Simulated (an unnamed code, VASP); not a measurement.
# ScTeAs3 in VASP and in the unnamed code

```xyz
5
Lattice="5.1211 0.0000 0.0000 0.0000 5.1211 0.0000 0.0000 0.0000 5.1211" Properties=species:S:1:pos:R:3 pbc="T T T"
Sc    0.0000    0.0000    0.0000
Te    2.5606    2.5606    2.5606
As    2.5606    0.0000    0.0000
As    0.0000    0.0000    2.5606
As    0.0000    2.5606    0.0000
```

Change from the starting cell: species swapped into the CsTlCl3 type (Fm-3m, No. 225).

Alike in both runs: functional PBE; k mesh 8 × 8 × 8; occupations gaussian, width 0.1 eV; no spin polarisation.

The unnamed code relaxed the structure, and its values are those at the end. VASP's run is a single point on that final structure, the one shown.

```csv
,VASP,unnamed code
version,VASP 6.6.1,unnamed code
potentials or method,"VASP PAW PBE potentials, release 64 (Sc_sv, Te, As)","scalar-relativistic, plane waves, PAW"
plane-wave cutoff (eV),520,420
valence electrons in the cell,32,72
```

|  | VASP | unnamed code | unnamed code less VASP |
| --- | --- | --- | --- |
| gap on the k mesh at the Fermi level (eV) | none | none | - |
| pressure (GPa) | 0.1 | 0.0 | -0.08 |

A gap of «none» marks a metal or a gap that the smearing closes. VASP's potentials hold 32 valence electrons a cell and the unnamed code's 72, so a difference there can come from the potentials and not from the codes.

Neither program's run includes spin-orbit coupling.

Cost of the runs:

|  | VASP | unnamed code |
| --- | --- | --- |
| wall time | not given | 73 s |
| run on | 1 core | 1 thread |
| processor | virtual AMD Turin | Intel Xeon at 2.5 GHz (Skylake/Cascade Lake) |
| launch command | `mpirun -np 1 vasp_std > vasp.out` | `dft run input.yaml --threads 1 --pin off --max-ram 2560MiB --backend cpu --events-out ev --progress --plain --runs-dir out` |

Each run was timed once on a host shared with other jobs, which can slow it. The unnamed code's time covers its whole relaxation, of 3 steps. The unnamed code was a development build. These times show the scale of the cost.
